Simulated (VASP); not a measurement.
Write the native input for VASP 6.6.1 that does the following.

```
Task                   : single point
Functional             : SVWN5
Potentials or basis    : VASP PAW PBE potentials, release 64 (Si, C_h)
Cutoff                 : 1300 eV
k mesh                 : 10 × 10 × 3
Occupations            : fermi-dirac, width 0.05 eV
Spin                   : no spin polarisation
Dipole correction      : no
Further INCAR settings : ALGO = Normal; EDIFF = 1e-06; NBANDS = 26
```

The structure of SiC lies in POSCAR:

```
SiC
1.0
    3.0341256196      0.0000000000      0.0000000000
   -1.5170628097      2.6276298648      0.0000000000
    0.0000000000      0.0000000000      9.9345399781
Si C
4 4
Direct
    0.0000000000      0.0000000000      0.1878943800
    0.0000000000      0.0000000000      0.6878943800
    0.3333333333      0.6666666667      0.4378419800
    0.6666666667      0.3333333333      0.9378419800
    0.0000000000      0.0000000000      0.0004600500
    0.0000000000      0.0000000000      0.5004600500
    0.3333333333      0.6666666667      0.2498025900
    0.6666666667      0.3333333333      0.7498025900
```

One way to write it, as run:

INCAR

```
ALGO = Normal
EDIFF = 1E-6
ENCUT = 1300
GGA = VW
GGA_COMPAT = F
ISIF = 2
ISMEAR = -1
LASPH = T
LCHARG = F
LREAL = F
LWAVE = F
NBANDS = 26
NELM = 120
PREC = Accurate
SIGMA = 0.05
```

KPOINTS

```
k-points
0
Gamma
  10 10 3
```

Potentials or basis: VASP PAW PBE potentials, release 64 (Si, C_h).

Run with:

```bash
$ cat potpaw_PBE.64/Si/POTCAR potpaw_PBE.64/C_h/POTCAR > POTCAR
$ mpirun -np 1 vasp_std > vasp.out
```

Results of the run:

```yaml
Pressure: 6.9 GPa
Largest_force: 0.010 eV/Å
Band_gap_on_the_k_mesh: 2.19 eV (least direct gap 3.33 eV)
```

Caveat: the cell stands under pressure; the PAW data sets were made with another functional, which shifts forces and pressure a little.

Wall time 99 s on 1 thread of Intel(R) Xeon(R) 6975P-C (Granite Rapids), with other jobs on the host, peak memory 0.41 GiB.
